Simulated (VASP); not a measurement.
Set up this calculation in VASP 6.6.1, as the native input.

```
Task                                : relaxation of the atoms
Functional                          : PBE
Dispersion                          : D3(BJ)
Potentials or basis                 : VASP PAW PBE potentials, release 64 (Zn, O)
Cutoff                              : 520 eV
k mesh                              : 9 × 9 × 1
Occupations                         : gaussian, width 0.05 eV
Spin                                : no spin polarisation
Dipole correction                   : yes
Atoms held fixed (from 0)           : [0]
Further INCAR settings              : ALGO = Normal; EDIFF = 1e-07; NELMDL = -8; IBRION = 2; EDIFFG = -0.003; NSW = 40
Atoms held along some axes (from 0) : atom 1 along a and b; atom 2 along a and b; atom 3 along a and b
```

The structure of ZnO lies in POSCAR:

```
ZnO
1.0
    3.2718507662      0.0000000000      0.0000000000
   -1.6359253831      2.8335058809      0.0000000000
    0.0000000000      0.0000000000     17.5000000000
Zn O
2 2
Selective dynamics
Direct
    0.3333333333      0.6666666667      0.2571428571  F F F
    0.6666666667      1.3333333333      0.4259056026  F F T
    0.6666666667      0.3333333333      0.2543568155  F F T
    1.0000000000      1.0000000000      0.4286843510  F F T
```

One way to write it, as run:

INCAR

```
SYSTEM = ZnO
PREC = Accurate
ENCUT = 520
EDIFF = 1E-7
ISMEAR = 0
SIGMA = 0.05
LREAL = .False.
LASPH = .True.
NELM = 120
ALGO = Normal
ISIF = 2
LWAVE = .False.
LCHARG = .False.
LDIPOL = .True.
IDIPOL = 3
DIPOL = 0.5 0.5 0.342
GGA = PE
IVDW = 12
IBRION = 2
NSW = 40
EDIFFG = -0.003
GGA_COMPAT = .False.
NELMIN = 4
NELMDL = -8
```

KPOINTS

```
regular mesh
0
Gamma
  9 9 1
  0 0 0
```

Potentials or basis: VASP PAW PBE potentials, release 64 (Zn, O).

Command:

```bash
$ cat potpaw_PBE.64/Zn/POTCAR potpaw_PBE.64/O/POTCAR > POTCAR
$ mpirun -np 1 vasp_std > vasp.out
```

It gave:

The energy gained by relaxing is 8.4 meV/atom. The ionic steps are 24. The band gap on the k mesh is 1.02 eV and the dispersion energy per atom is -0.138 eV.

It took 19 min on 1 thread of Intel Xeon 8259CL, on a shared host, peak memory 0.3 GiB.
